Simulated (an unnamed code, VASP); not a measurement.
# Two plane-wave programs on C

```xyz
4
Lattice="2.4446 0.0000 0.0000 -1.2223 2.1171 0.0000 0.0000 0.0000 24.1078" Properties=species:S:1:pos:R:3 pbc="T T T"
C     0.0000   -0.0600   13.7119
C     0.0000    0.0600   10.3959
C     0.0000    1.3514   10.3953
C     1.2223    0.7657   13.7125
```

Change from the starting cell: mode 4 frozen in at -0.000 Å and mode 10 at -0.060 Å (largest displacements).

Alike in both runs: task single point; functional LDA; k mesh 18 × 18 × 2; occupations gaussian, width 0.15 eV; no spin polarisation.

|  | VASP | unnamed code |
| --- | --- | --- |
| version | VASP 6.6.1 | unnamed code |
| potentials or method | VASP PAW LDA potentials, release 64 (C) | scalar-relativistic, plane waves, PAW |
| plane-wave cutoff (eV) | 520 | 520 |
| valence electrons in the cell | 16 | 16 |

The unnamed code gave:

```
gap on the k mesh at the Fermi level (eV) : 0.55
least direct gap on the mesh (eV)         : 0.55
rms of the force components (eV/Å)        : 4.523
```

Question: Which values does VASP return?

Answer: gap on the k mesh at the Fermi level (eV): 0.55; least direct gap on the mesh (eV): 0.55; rms of the force components (eV/Å): 4.521.

The unnamed code warns that its potentials were made for another functional, while VASP's fit it. LDA's correlation is that of Perdew and Zunger in VASP and of Perdew and Wang (1992) in the unnamed code. Atom by atom the forces differ by 0.001 eV/Å (rms over components).

Run times:

|  | VASP | unnamed code |
| --- | --- | --- |
| wall time | not given | 21 s |
| run on | 1 core | 2 threads |
| processor | Intel Xeon 6975P-C (Granite Rapids) | Arm Neoverse N1 |
| launch command | `mpirun -np 1 vasp_std > vasp.out` | `dft run input.yaml --threads 2 --pin off --max-ram 4096MiB --backend cpu --events-out ev --progress --plain --runs-dir out` |

Each run was timed once on a host shared with other jobs, which can slow it. A time includes anything else that the run computed. The unnamed code was a development build.
